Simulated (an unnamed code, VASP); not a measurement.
## GdN in VASP and in the unnamed code

```
CELL_PARAMETERS angstrom
3.46300 0.00000 0.00000
-1.73150 2.99905 0.00000
0.00000 0.00000 6.07781
ATOMIC_POSITIONS crystal
Gd 0.00000 0.00000 0.00000
Gd 0.00000 0.00000 0.50000
N 0.33333 0.66667 0.25000
N 0.66667 0.33333 0.75000
```

Alike in both runs: task single point; functional PBE; k mesh 10 × 10 × 8; occupations gaussian, width 0.05 eV; collinear spin.

|  | VASP | unnamed code |
| --- | --- | --- |
| version | VASP 6.6.1 | unnamed code |
| potentials or method | VASP PAW PBE potentials, release 64 (Gd, N) | scalar-relativistic, plane waves, PAW |
| plane-wave cutoff (eV) | 520 | 420 |
| valence electrons in the cell | 46 | 46 |

```tsv
	VASP	unnamed code	unnamed code less VASP
gap on the k mesh at the Fermi level (eV)	none	none	-
pressure (GPa)	0.1	0.0	-0.12
traceless stress, the component that is largest in VASP (GPa)	0.08	0.03	-0.053
net moment per atom (μB)	3.50	3.50	0.000
size of the moment on the site where the two differ most (μB)	6.79	6.85	+0.063
```

Site moments also hang on the region over which each program counts them. A gap of «none» marks a metal or a gap that the smearing closes.

Spin-orbit coupling is off throughout.

Cost of the runs:

- unnamed code: 18 s of wall time on 2 threads of an Arm Neoverse V2, started by `dft run input.yaml --threads 2 --pin off --max-ram 2662MiB --backend cpu --events-out ev --progress --plain --runs-dir out`.

Each time is that of a single run on a shared host, so it is rough. A time includes anything else that the run computed. The unnamed code was a development build. These times show the scale of the cost.
